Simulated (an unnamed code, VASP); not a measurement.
BP: VASP beside the unnamed code

```
CELL_PARAMETERS angstrom
0.00000 2.26900 2.26900
2.26900 0.00000 2.26900
2.26900 2.26900 0.00000
ATOMIC_POSITIONS crystal
B 0.05575 0.00828 0.99945
P 0.27397 0.23272 0.23749
```

Alike in both runs: task single point; functional PBEsol; k mesh 4 × 4 × 4; occupations fermi-dirac, width 0.1 eV; no spin polarisation.

|  | VASP | unnamed code |
| --- | --- | --- |
| version | VASP 6.6.1 | unnamed code |
| potentials or method | VASP PAW PBE potentials, release 64 (B, P) | plane waves, PAW |
| plane-wave cutoff (eV) | 500 | 420 |
| valence electrons in the cell | 8 | 8 |

```tsv
	VASP	unnamed code	unnamed code less VASP
gap on the k mesh at the Fermi level (eV)	none	none	-
rms of the force components (eV/Å)	2.574	2.578	+0.0037
```

VASP's potentials were made for PBE, not for PBEsol. Atom by atom the forces differ by 0.004 eV/Å (rms over components). A gap of «none» marks a metal or a gap that the smearing closes.

The k mesh is coarse, so the values compare programs but aren't converged.
